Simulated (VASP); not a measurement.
# LiAl2 (P4/mmm) in VASP: single point with PBE

Aim: the single point of LiAl2 with PBE.

Everything below comes from runs of VASP 6.6.1. Logs are shortened: lines on timing, memory, paths and dates and some standing lists are left out, and cuts for length are marked.

### 1 The cell of the first run

Symmetry: P4/mmm, No. 123, tetragonal system. The conventional cell has a = 3.453 Å, b = 3.453 Å, c = 4.871 Å, α = 90.00°, β = 90.00°, γ = 90.00°. Within 3.2 Å of Li (site symmetry 4/mmm) lie 6 Al at 2.44 Å. Within 3.2 Å of Al (site symmetry 4/mmm) lie 4 Li at 2.44 Å. Al (site symmetry 4/mmm) has 2 Li at 2.44 Å within 3.2 Å.

### 2 Single point, PBE (atoms taken out)

Input file INCAR:

```
PREC = Accurate
ENCUT = 750
EDIFF = 1E-6
ISMEAR = 0
SIGMA = 0.1
LREAL = F
LASPH = T
NELM = 120
ALGO = Normal
ISIF = 2
LWAVE = F
LCHARG = T
GGA = PE
LELF = T
LVHAR = T
NBANDS = 12
GGA_COMPAT = F
```

Input file KPOINTS:

```
Automatic mesh
0
Gamma
  6 6 4
```

Input file POSCAR:

```
LiAl2
1.0
    3.4527883419      0.0000000000      0.0000000000
    0.0000000000      3.4527883419      0.0000000000
    0.0000000000      0.0000000000      4.8709100649
Li Al
1 2
Direct
    0.0000000000      0.0000000000      0.0000000000
    0.5000000000      0.5000000000      0.0000000000
    0.0000000000      0.0000000000      0.5000000000
```

Potentials or basis: VASP PAW PBE potentials, release 64 (Li_sv, Al).

Run with:

```
> cat potpaw_PBE.64/Li_sv/POTCAR potpaw_PBE.64/Al/POTCAR > POTCAR
> mpirun -np 1 vasp_std > vasp.out
```

OUTCAR:

```text
PREC = Accurate
   ENCUT = 750
   EDIFF = 1E-6
   ISMEAR = 0
   LREAL = F
   LASPH = T
   NELM = 120
   ISIF = 2
   GGA = PE

 ion  position               nearest neighbor table
   1  0.000  0.000  0.000-   3 2.44   3 2.44   2 2.44   2 2.44   2 2.44   2 2.44
   2  0.500  0.500  0.000-   1 2.44   1 2.44   1 2.44   1 2.44
   3  0.000  0.000  0.500-   1 2.44   1 2.44

  LATTYP: Found a simple tetragonal cell.
 ALAT       =     3.4527883419
 C/A-ratio  =     1.4107178265

  Lattice vectors:

 A1 = (   3.4527883419,   0.0000000000,   0.0000000000)
 A2 = (   0.0000000000,   3.4527883419,   0.0000000000)
 A3 = (   0.0000000000,   0.0000000000,   4.8709100649)

Analysis of symmetry for initial positions (statically):
=====================================================================
 Subroutine PRICEL returns:
 Original cell was already a primitive cell.

 Routine SETGRP: Setting up the symmetry group for a
 simple tetragonal supercell.

 Subroutine GETGRP returns: Found 16 space group operations
 (whereof 16 operations were pure point group operations)
 out of a pool of 16 trial point group operations.

The static configuration has the point symmetry D_4h.

Analysis of symmetry for dynamics (positions and initial velocities):
=====================================================================
 Subroutine PRICEL returns:
 Original cell was already a primitive cell.

 Routine SETGRP: Setting up the symmetry group for a
 simple tetragonal supercell.

 Subroutine GETGRP returns: Found 16 space group operations
 (whereof 16 operations were pure point group operations)
 out of a pool of 16 trial point group operations.

The dynamic configuration has the point symmetry D_4h.

 Subroutine INISYM returns: Found 16 space group operations
 (whereof 16 operations are pure point group operations),
 and found     1 'primitive' translations

----------------------------------------------------------------------------------------

                                     Primitive cell

  volume of cell :      58.0698

  direct lattice vectors                    reciprocal lattice vectors
     3.452788342  0.000000000  0.000000000     0.289620996  0.000000000  0.000000000
     0.000000000  3.452788342  0.000000000     0.000000000  0.289620996  0.000000000
     0.000000000  0.000000000  4.870910065     0.000000000  0.000000000  0.205300444

  length of vectors
     3.452788342  3.452788342  4.870910065     0.289620996  0.289620996  0.205300444

  position of ions in fractional coordinates (direct lattice)
     0.000000000  0.000000000  0.000000000
     0.500000000  0.500000000  0.000000000
     0.000000000  0.000000000  0.500000000

  ion indices of the primitive-cell ions
   primitive index   ion index
                 1           1
                 2           2
                 3           3

----------------------------------------------------------------------------------------

 KPOINTS: Automatic mesh

Automatic generation of k-mesh.
 Grid dimensions read from file:
 generate k-points for:    6    6    4

 Generating k-lattice:

  Cartesian coordinates                     Fractional coordinates (reciprocal lattice)
     0.048270166  0.000000000  0.000000000     0.166666667  0.000000000  0.000000000
     0.000000000  0.048270166  0.000000000     0.000000000  0.166666667  0.000000000
     0.000000000  0.000000000  0.051325111     0.000000000  0.000000000  0.250000000

  Length of vectors
     0.048270166  0.048270166  0.051325111

  Shift w.r.t. Gamma in fractional coordinates (k-lattice)
     0.000000000  0.000000000  0.000000000

 Subroutine IBZKPT returns following result:
 ===========================================

 Found     30 irreducible k-points:

 Following reciprocal coordinates:
            Coordinates               Weight
  0.000000  0.000000  0.000000      1.000000
  0.166667  0.000000  0.000000      4.000000
  0.333333  0.000000  0.000000      4.000000
  0.500000  0.000000  0.000000      2.000000
  0.166667  0.166667  0.000000      4.000000
  0.333333  0.166667  0.000000      8.000000
[... 16 lines left out ...]
  0.333333  0.000000  0.500000      4.000000
  0.500000  0.000000  0.500000      2.000000
 [... further k-points ...]
   k-points           NKPTS =     30   k-points in BZ     NKDIM =     30   number of bands    NBANDS=     12
   number of dos      NEDOS =    301   number of ions     NIONS =      3
   total plane-waves  NPLWV =  49152
   dimension x,y,z NGX =    32 NGY =   32 NGZ =   48
   dimension x,y,z NGXF=    64 NGYF=   64 NGZF=   96
   ions per type =               1   2
   NGX,Y,Z   is equivalent  to a cutoff of  15.41, 15.41, 16.38 a.u.
   NGXF,Y,Z  is equivalent  to a cutoff of  30.81, 30.81, 32.77 a.u.
 SYSTEM =  unknown system
   PREC   = accura    normal or accurate (medium, high low for compatibility)
   ISTART =      0    job   : 0-new  1-cont  2-samecut
   ICHARG =      2    charge: 1-file 2-atom 10-const
   ISPIN  =      1    spin polarized calculation?
   LNONCOLLINEAR =      F non collinear calculations
   LSORBIT =      F    spin-orbit coupling
   LASPH  =      T    aspherical Exc in radial PAW
   ENCUT  =  750.0 eV  55.12 Ry    7.42 a.u.   7.71  7.71 10.88*2*pi/ulx,y,z
   NELM   =    120;   NELMIN=  2; NELMDL= -5     # of ELM steps
   EDIFF  = 0.1E-05   stopping-criterion for ELM
   LREAL  =      F    real-space projection
   EDIFFG = 0.1E-04   stopping-criterion for IOM
   NSW    =      0    number of steps for IOM
   IBRION =     -1    ionic relax: 0-MD 1-quasi-New 2-CG
   NFREE  =      0    steps in history (QN), initial steepest desc. (CG)
   ISIF   =      2    stress and relaxation
   ISYM   =      2    0-nonsym 1-usesym 2-fastsym
   POTIM  = 0.5000    time-step for ionic-motion
   TEBEG  =    0.0;   TEEND  =   0.0 temperature during run
   PSTRESS=    0.0 pullay stress
   NELECT =       9.0000    total number of electrons
   NUPDOWN=      -1.0000    fix difference up-down
   EMIN   =  10.00;   EMAX   =-10.00  energy-range for DOS
   EFERMI =   0.00;   METHOD = LEGACY
   ISMEAR =     0;   SIGMA  =   0.10  broadening in eV -4-tet -1-fermi 0-gaus
   EFERMI_NEDOS =   21; number of points for ismear=-14 and -15
   IALGO  =     38    algorithm
   IMIX   =      4    mixing-type and parameters
     AMIX     =   0.40;   BMIX     =  1.00
     AMIX_MAG =   1.60;   BMIX_MAG =  1.00
  volume/ion in A,a.u.               =      19.36       130.62
  Fermi-wavevector in a.u.,A,eV,Ry     =   0.879371  1.661771 10.521304  0.773294
  Thomas-Fermi vector in A             =   1.999586
   LORBIT       =      0    0 simple, 1 ext, 2 COOP (PROOUT), +10 PAW based schemes
   GGA     = PE    functional components
   LHFCALC =     F    Hartree Fock is set to
   AEXX    =    0.0000 exact exchange contribution
   IVDW    =     0    specifies the selected vdW correction
   LEPSILON=     F    determine dielectric tensor
   LRPA    =     F    only Hartree local field effects (RPA)
 non-spin polarized calculation
 Gauss-broadening in eV      SIGMA  =   0.10
  energy-cutoff  :      750.00
  volume of cell :       58.07
 maximum number of plane-waves:      2728
 NGX is ok and might be reduce to    32

 number of electron       9.0000003 magnetization

 Free energy of the ion-electron system (eV)
  ---------------------------------------------------
  ext. energy  EPLUGINS =         0.00000000
  ---------------------------------------------------
  free energy    TOTEN  =        -7.71018130 eV

  energy without entropy =       -7.70111426  energy(sigma->0) =       -7.70564778

 E-fermi :   4.3911     XC(G=0):  -8.8648

 val. band max:        4.3881046002   @ k =   0.1667   0.1667   0.2500
 cond. band min:       4.4095204380   @ k =   0.5000   0.3333   0.2500
 fundamental gap:      0.0214158377
 Fermi energy:         4.3910904787

 k-point     1 :       0.0000    0.0000    0.0000
  band No.  band energies     occupation
      1     -41.6166      2.00000
      2      -3.8139      2.00000
      3       1.6094      2.00000
      4       2.0141      2.00000
      5       6.4748      0.00000
      6       6.4748      0.00000
      7       8.5851      0.00000
      8      10.1860      0.00000
      9      11.5124      0.00000
     10      11.6694      0.00000
     11      11.6694      0.00000
     12      13.4674      0.00000

 k-point     2 :       0.1667    0.0000    0.0000
  band No.  band energies     occupation
      1     -41.6161      2.00000
      2      -3.5042      2.00000
      3       1.9272      2.00000
      4       2.0658      2.00000
      5       4.4895      0.16415
      6       6.7873      0.00000
      7       9.2643      0.00000
      8       9.5604      0.00000
      9       9.9931      0.00000
     10      11.8399      0.00000
     11      12.3038      0.00000
     12      13.8042      0.00000

 k-point     3 :       0.3333    0.0000    0.0000
  band No.  band energies     occupation
      1     -41.6150      2.00000
      2      -2.5874      2.00000
      3       0.9088      2.00000
      4       2.8585      2.00000
      5       3.9070      2.00000
      6       6.9207      0.00000
      7       7.0945      0.00000
      8       7.7150      0.00000
      9      10.6948      0.00000
     10      11.3033      0.00000
     11      13.2242      0.00000
     12      13.7535      0.00000
[... 286 lines left out ...]
 k-point    23 :       0.3333    0.0000    0.5000
  band No.  band energies     occupation
      1     -41.6149      2.00000
      2      -1.3637      2.00000
      3      -1.1292      2.00000
      4       2.6450      2.00000
      5       3.2219      2.00000
      6       8.4708      0.00000
      7       9.4297      0.00000
      8       9.8926      0.00000
      9      10.0388      0.00000
     10      11.2517      0.00000
     11      12.0265      0.00000
     12      12.2831      0.00000

 k-point    24 :       0.5000    0.0000    0.5000
  band No.  band energies     occupation
      1     -41.6143      2.00000
      2      -0.6298      2.00000
      3      -0.1102      2.00000
      4       1.3561      2.00000
      5       1.5606      2.00000
      6       9.9726      0.00000
      7      10.0364      0.00000
      8      10.0852      0.00000
      9      10.7252      0.00000
     10      10.9319      0.00000
     11      11.1948      0.00000
     12      12.0379      0.00000

 [... further k-points ...]

------------------------ aborting loop because EDIFF is reached ----------------------------------------

  FORCE on cell =-STRESS in cart. coord.  units (eV):
  Direction    XX          YY          ZZ          XY          YZ          ZX
  --------------------------------------------------------------------------------------
  -------------------------------------------------------------------------------------
  Total        0.0609220      0.0609220      0.0721273      0.0000000     -0.0000000      0.0000000
  in kB        1.6808726      1.6808726      1.9900334      0.0000000     -0.0000000      0.0000000
  external PRESSURE =       1.7839262 kB  Pullay stress =       0.0000000 kB

 VOLUME and BASIS-vectors are now :
 -----------------------------------------------------------------------------
  energy-cutoff  :      750.00
  volume of cell :       58.07
      direct lattice vectors                 reciprocal lattice vectors
     3.452788342  0.000000000  0.000000000     0.289620996  0.000000000  0.000000000
     0.000000000  3.452788342  0.000000000     0.000000000  0.289620996  0.000000000
     0.000000000  0.000000000  4.870910065     0.000000000  0.000000000  0.205300444

 POSITION                                       TOTAL-FORCE (eV/Angst)
 -----------------------------------------------------------------------------------
      0.00000      0.00000      0.00000         0.000000      0.000000      0.000000
      1.72639      1.72639      0.00000         0.000000      0.000000      0.000000
      0.00000      0.00000      2.43546         0.000000      0.000000      0.000000
 -----------------------------------------------------------------------------------
    total drift:                               -0.000000      0.000000     -0.000000

  FREE ENERGIE OF THE ION-ELECTRON SYSTEM (eV)
  ---------------------------------------------------
  free  energy   TOTEN  =        -7.7101813030 eV

  energy  without entropy=       -7.7011142581  energy(sigma->0) =       -7.70564778
```

Run time: 28 s. Hardware: 1 thread of Intel Xeon 8481C, shared host; peak memory 0.21 GiB.

What came out:

| Property | Result |
| --- | --- |
| Free energy | -7.7102 eV |
| Pressure | 0.2 GPa |
| Band gap on the k mesh | zero (an odd number of electrons rules out a gap without spin polarisation) |

Caveat: the cell differs from its parent crystal (atoms taken out).

The gap in the log of VASP goes by the Fermi energy; the results here count the filled bands.